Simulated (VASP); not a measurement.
Set up this calculation in VASP 6.6.1, as the native input.

| Quantity | Value |
| --- | --- |
| Task | single point |
| Functional | LDA |
| Potentials or basis | VASP PAW LDA potentials, release 64 (Li_sv, Ta_pv, O) |
| Cutoff | 750 eV |
| k mesh | 6 × 6 × 6 |
| Occupations | gaussian, width 0.1 eV |
| Spin | no spin polarisation |
| Dipole correction | no |
| Further INCAR settings | ALGO = Normal; EDIFF = 1e-06; NBANDS = 32 |

The structure of Li3TaO4 lies in POSCAR:

```
Li3TaO4
1.0
   -2.0236241131      2.0236241131      4.1350234997
    2.0236241131     -2.0236241131      4.1350234997
    2.0236241131      2.0236241131     -4.1350234997
Li Ta O
3 1 4
Direct
    0.5000000000      0.5000000000      0.0000000000
    0.2500000000      0.7500000000      0.5000000000
    0.7500000000      0.2500000000      0.5000000000
    0.0000000000      0.0000000000      0.0000000000
    0.0000000000      0.5000000000      0.5000000000
    0.7688910971      0.7688910971      0.0000000000
    0.5000000000      0.0000000000      0.5000000000
    0.2311089029      0.2311089029      0.0000000000
```

One way to write it, as run:

INCAR

```
SYSTEM = Li3TaO4
PREC = Accurate
ENCUT = 750
EDIFF = 1E-6
ISMEAR = 0
SIGMA = 0.1
LREAL = .False.
LASPH = .True.
NELM = 120
ALGO = Normal
ISIF = 2
LWAVE = .False.
LCHARG = .False.
NBANDS = 32
GGA_COMPAT = .False.
```

KPOINTS

```
Automatic mesh
0
Gamma
  6 6 6
  0 0 0
```

Potentials or basis: VASP PAW LDA potentials, release 64 (Li_sv, Ta_pv, O).

Command:

```bash
$ cat potpaw_LDA.64/Li_sv/POTCAR potpaw_LDA.64/Ta_pv/POTCAR potpaw_LDA.64/O/POTCAR > POTCAR
$ mpirun -np 1 vasp_std > vasp.out
```

It gave:

The pressure is 0.8 GPa, the largest force is 0.187 eV/Å and the band gap on the k mesh is 1.44 eV (least direct gap 1.53 eV).

Caveat: spin-orbit coupling is left out, which moves the levels of the heavy elements.

It took 4.4 min on 1 thread of Oxide Virtual Turin-like Processor (shared host), peak memory 0.29 GiB.
